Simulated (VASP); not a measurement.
Set up this calculation in VASP 6.6.1, as the native input.

- Task: single point
- Functional: PBE
- Potentials or basis: VASP PAW PBE potentials, release 64 (Co, H)
- Cutoff: 520 eV
- k mesh: 8 × 8 × 4
- Occupations: gaussian, width 0.2 eV
- Spin: no spin polarisation
- Dipole correction: no
- Further INCAR settings: ALGO = Normal; EDIFF = 1e-07; NBANDS = 22

The structure of CoH3 lies in POSCAR:

```
CoH3
1.0
   -2.6552519829      0.0008694352     -0.0471782740
   -0.0475665924      0.0009706983     -2.6570129011
    0.0028375287     -5.2509275352      0.0029540620
Co H
2 6
Direct
    1.0510774969      1.0547625445      0.9996281096
    0.0534932682      1.0524564411      0.4996232728
    1.0032263255      0.4607252907      0.7510182910
    1.0032389115      0.4606833573      0.2493756872
    0.4787683962      0.4882081495      0.5000129146
    0.4904483880      0.4764951987      1.0000091467
    0.4598257346      1.0033360889      0.7493766104
    0.4599214792      0.0033329294      0.2509559676
```

The input as run:

INCAR

```
PREC     = Accurate       # precision mode
ENCUT    = 520            # plane-wave cutoff, eV
EDIFF    = 1E-7           # SCF threshold, eV
ISMEAR   = 0              # smearing method
SIGMA    = 0.2            # smearing width, eV
LREAL    = False          # projectors in reciprocal space
LASPH    = True           # aspherical terms in the spheres
NELM     = 100            # most SCF steps
ALGO     = Normal         # electronic algorithm
ISIF     = 2              # what is computed and relaxed
LWAVE    = False          # write WAVECAR
LCHARG   = False          # write CHGCAR
GGA      = PE             # functional
NBANDS   = 22             # bands
```

KPOINTS

```
Automatic mesh
0
Gamma
  8 8 4
```

Potentials or basis: VASP PAW PBE potentials, release 64 (Co, H).

Command:

```bash
$ cat potpaw_PBE.64/Co/POTCAR potpaw_PBE.64/H/POTCAR > POTCAR
$ mpirun -np 1 vasp_std > vasp.out
```

It gave:

```json
{
 "Pressure": "-0.4 GPa",
 "Largest force": "0.041 eV/Å",
 "Band gap on the k mesh": "zero (bands 12 and 13 overlap by 0.50 eV)"
}
```

Caveat: the run has no spin polarisation.

Run time: 100 s on 1 thread of Intel(R) Xeon(R) Platinum 8259CL CPU @ 2.50GHz (Skylake/Cascade Lake), on a shared host, peak memory 0.21 GiB.
